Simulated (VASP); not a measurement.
Ir4O: single point with PBE

The system is Ir4O, a slab with vacuum.

```
Ir O
1.0
     2.73676    0.00000    0.00000
     0.00000    3.87036    0.00000
     0.00000    0.00000   19.45994
Ir O
4 1
Direct
  0.50000 0.50000 0.20555
  0.00000 0.00000 0.27587
  0.50000 0.50000 0.34543
  0.00000 0.00000 0.40904
  0.50000 0.12500 0.47688
```

```yaml
Program: VASP 6.6.1
Task: single point
Functional: PBE
Potentials_or_basis: VASP PAW PBE potentials, release 64 (Ir, O)
Cutoff: 520 eV
k_mesh: 10 × 7 × 1
Occupations: gaussian, width 0.1 eV
Spin: no spin polarisation
Dipole_correction: yes
Further_INCAR_settings: ALGO = Normal; EDIFF = 1e-07; NBANDS = 29
```

- Largest force: 1.490 eV/Å
- Band gap on the k mesh: zero (bands 21 and 22 overlap by 0.75 eV)

Forces on the atoms (eV/Å):
```
Ir   0.000 -0.063  0.912
Ir   0.000 -0.285 -1.399
Ir   0.000  0.443 -1.151
Ir   0.000  0.471  1.413
O    0.000 -0.566  0.224
```

Levels at points of the mesh, in eV from the Fermi level:
| k point | band 18 | band 19 | band 20 | band 21 | band 22 | band 23 | band 24 | band 25 |
| --- | --- | --- | --- | --- | --- | --- | --- | --- |
| (0.00, 0.00, 0.00) | -1.65 | -1.35 | -0.80 | -0.10 | 0.04 | 0.20 | 0.43 | 1.16 |
| (0.50, 0.00, 0.00) | -0.13 | 0.09 | 0.14 | 0.57 | 0.94 | 1.07 | 1.42 | 2.41 |

Run time: 2.2 min on 1 thread of AMD EPYC 9R45 96-Core Processor (Zen 5) (shared host), peak memory 0.33 GiB.

Caveat: spin-orbit coupling is left out, which moves the levels of the heavy elements.
